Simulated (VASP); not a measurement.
# InAs (Imm2) in VASP: single point with PBE

Aim: the single point of InAs with PBE.

All numbers are computed with VASP 6.6.1; they aren't measurements. Logs are shortened: lines on timing, memory, paths and dates and some standing lists are left out, and cuts for length are marked.

## (1) The cell of the first run

It takes space group Imm2 (No. 44, orthorhombic). Conventional cell: a = 4.375 Å, b = 4.375 Å, c = 6.187 Å, α = 90.00°, β = 90.00°, γ = 90.00°. In (site symmetry mm2) has 4 As at 2.64 to 2.72 Å within 3.5 Å. Within 3.5 Å of As (site symmetry mm2) lie 4 In at 2.64 to 2.72 Å.

## (2) Single point, PBE (mode 5 frozen in at -0.041 Å and mode 6 at +0.000 Å (largest displacements))

Contents of INCAR:

```
SYSTEM = InAs
PREC = Accurate
ENCUT = 520
EDIFF = 1E-6
ISMEAR = 0
SIGMA = 0.15
LREAL = .False.
LASPH = .True.
NELM = 100
ALGO = Normal
ISIF = 2
LWAVE = .False.
LCHARG = .False.
GGA = PE
NBANDS = 16
```

Contents of KPOINTS:

```
regular mesh
0
Gamma
  12 12 12
  0 0 0
```

Contents of POSCAR:

```
InAs
1.0
    0.0000000000      3.0933796587      3.0933796587
    3.0933796587      0.0000000000      3.0933796587
    3.0933796587      3.0933796587      0.0000000000
In As
1 1
Direct
    0.0043243185      0.0043243185     -0.0043243185
    0.7433729441      0.7433729441      0.7566270559
```

Potentials or basis: VASP PAW PBE potentials, release 64 (In_d, As).

Command:

```bash
cat potpaw_PBE.64/In_d/POTCAR potpaw_PBE.64/As/POTCAR > POTCAR
mpirun -np 1 vasp_std > vasp.out
```

OUTCAR:

```text
SYSTEM = InAs
   PREC = Accurate
   ENCUT = 520
   EDIFF = 1E-6
   ISMEAR = 0
   LREAL = .False.
   LASPH = .True.
   NELM = 100
   ISIF = 2
   GGA = PE

 ion  position               nearest neighbor table
   1  0.004  0.004  0.996-   2 2.64   2 2.64   2 2.72   2 2.72
   2  0.743  0.743  0.757-   1 2.64   1 2.64   1 2.72   1 2.72

  LATTYP: Found a face centered cubic cell.
 ALAT       =     6.1867593174

  Lattice vectors:

 A1 = (   0.0000000000,   3.0933796587,   3.0933796587)
 A2 = (   3.0933796587,   0.0000000000,   3.0933796587)
 A3 = (   3.0933796587,   3.0933796587,   0.0000000000)

Analysis of symmetry for initial positions (statically):
=====================================================================
 Subroutine PRICEL returns:
 Original cell was already a primitive cell.

 Routine SETGRP: Setting up the symmetry group for a
 face centered cubic supercell.

 Subroutine GETGRP returns: Found  4 space group operations
 (whereof  4 operations were pure point group operations)
 out of a pool of 48 trial point group operations.

The static configuration has the point symmetry C_2v.

Analysis of symmetry for dynamics (positions and initial velocities):
=====================================================================
 Subroutine PRICEL returns:
 Original cell was already a primitive cell.

 Routine SETGRP: Setting up the symmetry group for a
 face centered cubic supercell.

 Subroutine GETGRP returns: Found  4 space group operations
 (whereof  4 operations were pure point group operations)
 out of a pool of 48 trial point group operations.

The dynamic configuration has the point symmetry C_2v.

 Subroutine INISYM returns: Found  4 space group operations
 (whereof  4 operations are pure point group operations),
 and found     1 'primitive' translations

----------------------------------------------------------------------------------------

                                     Primitive cell

  volume of cell :      59.2011

  direct lattice vectors                    reciprocal lattice vectors
     0.000000000  3.093379659  3.093379659    -0.161635510  0.161635510  0.161635510
     3.093379659  0.000000000  3.093379659     0.161635510 -0.161635510  0.161635510
     3.093379659  3.093379659  0.000000000     0.161635510  0.161635510 -0.161635510

  length of vectors
     4.374699467  4.374699467  4.374699467     0.279960916  0.279960916  0.279960916

  position of ions in fractional coordinates (direct lattice)
     0.004324318  0.004324318  0.995675682
     0.743372944  0.743372944  0.756627056

  ion indices of the primitive-cell ions
   primitive index   ion index
                 1           1
                 2           2

----------------------------------------------------------------------------------------

 KPOINTS: regular mesh

Automatic generation of k-mesh.
 Grid dimensions read from file:
 generate k-points for:   12   12   12

 Generating k-lattice:

  Cartesian coordinates                     Fractional coordinates (reciprocal lattice)
    -0.013469626  0.013469626  0.013469626     0.083333333  0.000000000  0.000000000
     0.013469626 -0.013469626  0.013469626     0.000000000  0.083333333  0.000000000
     0.013469626  0.013469626 -0.013469626     0.000000000  0.000000000  0.083333333

  Length of vectors
     0.023330076  0.023330076  0.023330076

  Shift w.r.t. Gamma in fractional coordinates (k-lattice)
     0.000000000  0.000000000  0.000000000

 Subroutine IBZKPT returns following result:
 ===========================================

 Found    280 irreducible k-points:

 Following reciprocal coordinates:
            Coordinates               Weight
  0.000000  0.000000  0.000000      1.000000
  0.083333  0.000000  0.000000      4.000000
  0.000000  0.000000  0.083333      4.000000
  0.166667  0.000000  0.000000      4.000000
  0.000000  0.000000  0.166667      4.000000
  0.250000  0.000000  0.000000      4.000000
[... 16 lines left out ...]
  0.083333  0.083333 -0.166667      4.000000
  0.333333  0.083333  0.000000      4.000000
 [... further k-points ...]
   k-points           NKPTS =    280   k-points in BZ     NKDIM =    280   number of bands    NBANDS=     16
   number of dos      NEDOS =    301   number of ions     NIONS =      2
   total plane-waves  NPLWV =  46656
   dimension x,y,z NGX =    36 NGY =   36 NGZ =   36
   dimension x,y,z NGXF=    72 NGYF=   72 NGZF=   72
   ions per type =               1   1
   NGX,Y,Z   is equivalent  to a cutoff of  13.68, 13.68, 13.68 a.u.
   NGXF,Y,Z  is equivalent  to a cutoff of  27.36, 27.36, 27.36 a.u.
 SYSTEM =  InAs
   PREC   = accura    normal or accurate (medium, high low for compatibility)
   ISTART =      0    job   : 0-new  1-cont  2-samecut
   ICHARG =      2    charge: 1-file 2-atom 10-const
   ISPIN  =      1    spin polarized calculation?
   LNONCOLLINEAR =      F non collinear calculations
   LSORBIT =      F    spin-orbit coupling
   LASPH  =      T    aspherical Exc in radial PAW
   ENCUT  =  520.0 eV  38.22 Ry    6.18 a.u.   8.13  8.13  8.13*2*pi/ulx,y,z
   NELM   =    100;   NELMIN=  2; NELMDL= -5     # of ELM steps
   EDIFF  = 0.1E-05   stopping-criterion for ELM
   LREAL  =      F    real-space projection
   EDIFFG = 0.1E-04   stopping-criterion for IOM
   NSW    =      0    number of steps for IOM
   IBRION =     -1    ionic relax: 0-MD 1-quasi-New 2-CG
   NFREE  =      0    steps in history (QN), initial steepest desc. (CG)
   ISIF   =      2    stress and relaxation
   ISYM   =      2    0-nonsym 1-usesym 2-fastsym
   POTIM  = 0.5000    time-step for ionic-motion
   TEBEG  =    0.0;   TEEND  =   0.0 temperature during run
   PSTRESS=    0.0 pullay stress
   NELECT =      18.0000    total number of electrons
   NUPDOWN=      -1.0000    fix difference up-down
   EMIN   =  10.00;   EMAX   =-10.00  energy-range for DOS
   EFERMI =   0.00;   METHOD = LEGACY
   ISMEAR =     0;   SIGMA  =   0.15  broadening in eV -4-tet -1-fermi 0-gaus
   EFERMI_NEDOS =   21; number of points for ismear=-14 and -15
   IALGO  =     38    algorithm
   IMIX   =      4    mixing-type and parameters
     AMIX     =   0.40;   BMIX     =  1.00
     AMIX_MAG =   1.60;   BMIX_MAG =  1.00
  volume/ion in A,a.u.               =      29.60       199.75
  Fermi-wavevector in a.u.,A,eV,Ry     =   1.100836  2.080278 16.488069  1.211839
  Thomas-Fermi vector in A             =   2.237253
   LORBIT       =      0    0 simple, 1 ext, 2 COOP (PROOUT), +10 PAW based schemes
   GGA     = PE    functional components
   LHFCALC =     F    Hartree Fock is set to
   AEXX    =    0.0000 exact exchange contribution
   IVDW    =     0    specifies the selected vdW correction
   LEPSILON=     F    determine dielectric tensor
   LRPA    =     F    only Hartree local field effects (RPA)
 non-spin polarized calculation
 Gauss-broadening in eV      SIGMA  =   0.15
  energy-cutoff  :      520.00
  volume of cell :       59.20
 maximum number of plane-waves:      1639
 NGX is ok and might be reduce to    36
   NGX = 17   NGY = 17   NGZ = 17

 number of electron      18.0000003 magnetization

 Free energy of the ion-electron system (eV)
  ---------------------------------------------------
  ext. energy  EPLUGINS =         0.00000000
  ---------------------------------------------------
  free energy    TOTEN  =        -7.70459106 eV

  energy without entropy =       -7.70436852  energy(sigma->0) =       -7.70447979

 E-fermi :   4.0230     XC(G=0):  -8.7964

 val. band max:        3.9611589276   @ k =   0.0000   0.0000   0.0000
 cond. band min:       4.4466775476   @ k =   0.0833   0.0000   0.0000
 fundamental gap:      0.4855186200
 Fermi energy:         4.0229979343

 k-point     1 :       0.0000    0.0000    0.0000
  band No.  band energies     occupation
      1     -10.4432      2.00000
      2     -10.4372      2.00000
      3     -10.4235      2.00000
      4     -10.3335      2.00000
      5     -10.3332      2.00000
      6      -7.6009      2.00000
[... 8 lines left out ...]
     15      13.3392      0.00000
     16      13.3437      0.00000

 k-point     2 :       0.0833    0.0000    0.0000
  band No.  band energies     occupation
      1     -10.4497      2.00000
      2     -10.4346      2.00000
      3     -10.4214      2.00000
      4     -10.3336      2.00000
      5     -10.3332      2.00000
      6      -7.5364      2.00000
[... 8 lines left out ...]
     15      12.7990      0.00000
     16      12.8180      0.00000

 k-point     3 :       0.0000    0.0000    0.0833
  band No.  band energies     occupation
      1     -10.4410      2.00000
      2     -10.4409      2.00000
      3     -10.4245      2.00000
      4     -10.3334      2.00000
      5     -10.3332      2.00000
      6      -7.5380      2.00000
[... 8 lines left out ...]
     15      12.8301      0.00000
     16      12.8454      0.00000

 k-point     4 :       0.1667    0.0000    0.0000
  band No.  band energies     occupation
      1     -10.4670      2.00000
      2     -10.4282      2.00000
      3     -10.4159      2.00000
      4     -10.3336      2.00000
      5     -10.3331      2.00000
      6      -7.3500      2.00000
[... 8 lines left out ...]
     15      12.3271      0.00000
     16      12.3362      0.00000

 k-point     5 :       0.0000    0.0000    0.1667
  band No.  band energies     occupation
      1     -10.4567      2.00000
      2     -10.4354      2.00000
      3     -10.4220      2.00000
      4     -10.3331      2.00000
      5     -10.3330      2.00000
      6      -7.3566      2.00000
[... 8 lines left out ...]
     15      12.3665      0.00000
     16      12.3952      0.00000

 k-point     6 :       0.2500    0.0000    0.0000
  band No.  band energies     occupation
      1     -10.4898      2.00000
      2     -10.4203      2.00000
      3     -10.4094      2.00000
      4     -10.3329      2.00000
      5     -10.3321      2.00000
      6      -7.0647      2.00000
[... 8 lines left out ...]
     15      12.2388      0.00000
     16      12.2981      0.00000

 k-point     7 :       0.0000    0.0000    0.2500
  band No.  band energies     occupation
      1     -10.4797      2.00000
      2     -10.4284      2.00000
      3     -10.4167      2.00000
      4     -10.3320      2.00000
      5     -10.3319      2.00000
      6      -7.0810      2.00000
[... 8 lines left out ...]
     15      12.3080      0.00000
     16      12.3769      0.00000

 k-point     8 :       0.3333    0.0000    0.0000
  band No.  band energies     occupation
      1     -10.5116      2.00000
      2     -10.4134      2.00000
      3     -10.4041      2.00000
      4     -10.3310      2.00000
      5     -10.3299      2.00000
      6      -6.7285      2.00000
[... 8 lines left out ...]
     15      12.6714      0.00000
     16      12.7830      0.00000

 k-point     9 :       0.0000    0.0000    0.3333
  band No.  band energies     occupation
      1     -10.5022      2.00000
      2     -10.4223      2.00000
      3     -10.4121      2.00000
      4     -10.3302      2.00000
      5     -10.3297      2.00000
      6      -6.7598      2.00000
[... 8 lines left out ...]
     15      12.7622      0.00000
     16      12.8683      0.00000
[... 172 lines left out ...]
 k-point    19 :       0.0833    0.0833   -0.0833
  band No.  band energies     occupation
      1     -10.4624      2.00000
      2     -10.4334      2.00000
      3     -10.4159      2.00000
      4     -10.3362      2.00000
      5     -10.3308      2.00000
      6      -7.3730      2.00000
[... 8 lines left out ...]
     15      12.3909      0.00000
     16      13.1146      0.00000

 k-point    20 :       0.2500    0.0833    0.0000
  band No.  band energies     occupation
      1     -10.4856      2.00000
      2     -10.4250      2.00000
      3     -10.4072      2.00000
      4     -10.3371      2.00000
      5     -10.3294      2.00000
      6      -7.1193      2.00000
[... 8 lines left out ...]
     15      12.8153      0.00000
     16      12.9174      0.00000

 k-point    21 :       0.0000    0.2500    0.0833
  band No.  band energies     occupation
      1     -10.4883      2.00000
      2     -10.4177      2.00000
      3     -10.4105      2.00000
      4     -10.3367      2.00000
      5     -10.3299      2.00000
      6      -7.1164      2.00000
[... 8 lines left out ...]
     15      12.7506      0.00000
     16      12.8749      0.00000

 k-point    22 :       0.0833    0.0000    0.2500
  band No.  band energies     occupation
      1     -10.4784      2.00000
      2     -10.4267      2.00000
      3     -10.4161      2.00000
      4     -10.3364      2.00000
      5     -10.3293      2.00000
      6      -7.1300      2.00000
[... 8 lines left out ...]
     15      12.7636      0.00000
     16      12.9846      0.00000

 k-point    23 :       0.0833    0.0833   -0.1667
  band No.  band energies     occupation
      1     -10.4820      2.00000
      2     -10.4263      2.00000
      3     -10.4123      2.00000
      4     -10.3364      2.00000
      5     -10.3294      2.00000
      6      -7.1270      2.00000
[... 8 lines left out ...]
     15      12.7082      0.00000
     16      12.9346      0.00000

 k-point    24 :       0.3333    0.0833    0.0000
  band No.  band energies     occupation
      1     -10.5075      2.00000
      2     -10.4173      2.00000
      3     -10.4015      2.00000
      4     -10.3361      2.00000
      5     -10.3275      2.00000
      6      -6.7975      2.00000
[... 8 lines left out ...]
     15      12.6718      0.00000
     16      13.2541      0.00000

 [... further k-points ...]
[... 5 lines left out ...]
  --------------------------------------------------------------------------------------
  -------------------------------------------------------------------------------------
  Total        0.0551262      0.0551262      0.0173292     -0.4353921      0.0000000      0.0000000
  in kB        1.4918971      1.4918971      0.4689854    -11.7831512      0.0000000      0.0000000
  external PRESSURE =       1.1509265 kB  Pullay stress =       0.0000000 kB

 VOLUME and BASIS-vectors are now :
 -----------------------------------------------------------------------------
  energy-cutoff  :      520.00
  volume of cell :       59.20
      direct lattice vectors                 reciprocal lattice vectors
     0.000000000  3.093379659  3.093379659    -0.161635510  0.161635510  0.161635510
     3.093379659  0.000000000  3.093379659     0.161635510 -0.161635510  0.161635510
     3.093379659  3.093379659  0.000000000     0.161635510  0.161635510 -0.161635510

 POSITION                                       TOTAL-FORCE (eV/Angst)
 -----------------------------------------------------------------------------------
      3.09338      3.09338      0.02675        -0.000000     -0.000000     -0.449436
      4.64007      4.64007      4.59907         0.000000      0.000000      0.449436
 -----------------------------------------------------------------------------------
    total drift:                                0.000001      0.000001      0.000447

  FREE ENERGIE OF THE ION-ELECTRON SYSTEM (eV)
  ---------------------------------------------------
  free  energy   TOTEN  =        -7.7045910588 eV

  energy  without entropy=       -7.7043685170  energy(sigma->0) =       -7.70447979
```

Wall time 3.1 min (1 thread of Intel Xeon Platinum 8259CL at 2.50GHz (Skylake/Cascade Lake), shared host); peak memory 0.42 GiB.

What came out:

* Free energy: -7.7046 eV
* Pressure: 0.1 GPa
* Largest force: 0.449 eV/Å

Forces in eV/Å, atoms in the order of the input:
```
In   0.000  0.000 -0.449
As   0.000  0.000  0.449
```

Levels at points of the mesh, in eV from the Fermi level:
```csv
k point,band 5,band 6,band 7,band 8,band 9,band 10,band 11,band 12,band 13,band 14
"(0.00, 0.00, 0.00)",-14.36,-11.62,-0.73,-0.32,-0.18,-0.06,3.61,3.69,3.80,7.09
"(0.50, 0.00, 0.00)",-14.35,-10.33,-5.73,-1.17,-0.96,0.71,4.32,4.66,6.60,8.48
"(0.00, 0.00, 0.50)",-14.35,-10.39,-5.50,-1.19,-0.97,0.55,4.25,4.58,6.53,8.52
"(0.50, 0.50, 0.00)",-14.34,-9.89,-5.73,-2.35,-2.22,1.42,1.91,8.50,8.56,8.74
"(0.00, 0.50, 0.50)",-14.34,-9.89,-5.75,-2.28,-2.28,1.47,1.85,8.56,8.62,8.62
```

Caveat: the cell differs from its parent crystal (mode 5 frozen in at -0.041 Å and mode 6 at +0.000 Å (largest displacements)); spin-orbit coupling is left out, which moves the levels of the heavy elements.
